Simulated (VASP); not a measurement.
A run of VASP 6.6.1:

The input INCAR:

```
PREC = Accurate
ENCUT = 520
EDIFF = 1E-7
ISMEAR = 0
SIGMA = 0.1
LREAL = False
LASPH = True
NELM = 60
ALGO = Normal
ISIF = 2
LWAVE = False
LCHARG = False
LDIPOL = True
IDIPOL = 3
DIPOL = 0.5 0.5 0.363
GGA = PS
NBANDS = 31
```

File KPOINTS:

```
regular mesh
0
Gamma
  10 10 1
```

POSCAR

```
W3C
1.0
    2.7317561349      0.0000000000      0.0000000000
   -0.9105853783      2.5755243833      0.0000000000
    0.0000000000      0.0000000000     21.3158546942
W C
3 1
Direct
    0.5000000000      0.5000000000      0.1876537468
    0.0000000000      0.0000000000      0.2888907691
    0.5000000000      0.5000000000      0.3901253228
    0.6666666667      0.6666666667      0.5838778164
```

Potentials or basis: VASP PAW PBE potentials, release 64 (W_sv, C).

Run with:

```bash
$ cat potpaw_PBE.64/W_sv/POTCAR potpaw_PBE.64/C/POTCAR > POTCAR
$ mpirun -np 1 vasp_std > vasp.out
```

Hardware: 1 thread of Intel Xeon 8259CL, on a shared host.

Estimate the wall time of this run.

It took 9.1 min on 1 thread of Intel Xeon 8259CL (shared host), peak memory 0.31 GiB. Counts: scf iterations 38, k points 31.
